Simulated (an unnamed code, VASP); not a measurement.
# CoSn3 in VASP and in the unnamed code

```
CELL_PARAMETERS angstrom
0.00000 3.37776 3.37776
3.37776 0.00000 3.37776
3.37776 3.37776 0.00000
ATOMIC_POSITIONS crystal
Sn 0.25000 0.25000 0.25000
Sn 0.75000 0.75000 0.75000
Sn 0.50000 0.50000 0.50000
Co 0.00000 0.00000 0.00000
```

Alike in both runs: task relaxation of cell and atoms; functional PBE; k mesh 6 × 6 × 6; occupations gaussian, width 0.1 eV; collinear spin.

|  | VASP | unnamed code |
| --- | --- | --- |
| version | VASP 6.6.1 | unnamed code |
| potentials or method | VASP PAW PBE potentials, release 64 (Sn_d, Co), cutoff 600 eV | scalar-relativistic, plane waves, PAW |
| valence electrons in the cell | 51 | 59 |

VASP gave:

* gap on the k mesh at the Fermi level, each at its own relaxed structure (eV): none
* net moment per atom (μB): 0.00
* size of the moment on the site where the two differ most (μB): 0.00
* relaxed volume (Å³/atom): 22.02
* relaxed length of the cell vector where the two differ most in proportion (Å): 4.994

Task: What did the unnamed code give for the same quantities?

Result: gap on the k mesh at the Fermi level, each at its own relaxed structure (eV): none; net moment per atom (μB): 0.27; size of the moment on the site where the two differ most (μB): 1.31; relaxed volume (Å³/atom): 22.23; relaxed length of the cell vector where the two differ most in proportion (Å): 5.010.

The net moments are unlike, so the other rows may belong to different states. Site moments also hang on the region over which each program counts them. A gap of «none» marks a metal or a gap that the smearing closes. VASP's potentials hold 51 valence electrons a cell and the unnamed code's 59, so a difference there can come from the potentials and not from the codes.

Time and hardware:

|  | VASP | unnamed code |
| --- | --- | --- |
| wall time | not given | 27 s |
| run on | 1 core | 1 thread |
| processor | AMD EPYC 7R43 (Zen 3) | Arm Neoverse V2 |
| launch command | `mpirun -np 1 vasp_std > vasp.out` | `dft run input.yaml --threads 1 --pin off --max-ram 2560MiB --backend cpu --events-out ev --progress --plain --runs-dir out` |

Each run was timed once on a host shared with other jobs, which can slow it. The unnamed code's time covers its whole relaxation, of 3 steps. The unnamed code was a development build. These times show the scale of the cost.
